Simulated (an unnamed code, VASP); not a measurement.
One calculation of Rh, two programs

```
Rh
1.0
     0.00000    1.89009    1.89009
     1.89009    0.00000    1.89009
     1.89009    1.89009    0.00000
Rh
1
Direct
  0.00000 0.00000 0.00000
```

Alike in both runs: functional PBEsol; k mesh 18 × 18 × 18; occupations gaussian, width 0.1 eV; no spin polarisation.

The unnamed code relaxed the structure, and its values are those at the end. VASP's run is a single point on that final structure, the one shown.

|  | VASP | unnamed code |
| --- | --- | --- |
| version | VASP 6.6.1 | unnamed code |
| potentials or method | VASP PAW PBE potentials, release 64 (Rh_pv) | scalar-relativistic, plane waves, PAW |
| plane-wave cutoff (eV) | 500 | 420 |
| valence electrons in the cell | 15 | 17 |

```csv
,VASP,unnamed code,unnamed code less VASP
gap on the k mesh at the Fermi level (eV),none,none,-
pressure (GPa),-0.1,0.0,+0.08
```

VASP's potentials were made for PBE, not for PBEsol, and the unnamed code warns of the same on its side. A gap of «none» marks a metal or a gap that the smearing closes. The functional is the same, so the differences come from potentials, cutoffs and numerics. VASP's potentials hold 15 valence electrons a cell and the unnamed code's 17, so a difference there can come from the potentials and not from the codes.

Time and hardware:

|  | unnamed code | VASP |
| --- | --- | --- |
| wall time | 3.4 s | not given |
| run on | 2 threads | 1 core |
| processor | AMD EPYC 7R13 (Zen 3) | Intel Xeon 8481C |
| launch command | `dft run input.yaml --threads 2 --pin off --max-ram 32768MiB --backend cpu --events-out ev --progress --plain --runs-dir out` | `mpirun -np 1 vasp_std > vasp.out` |

Each run was timed once on a shared host, so it is rough. The unnamed code's time covers its whole relaxation, of 4 steps. The unnamed code was a development build.
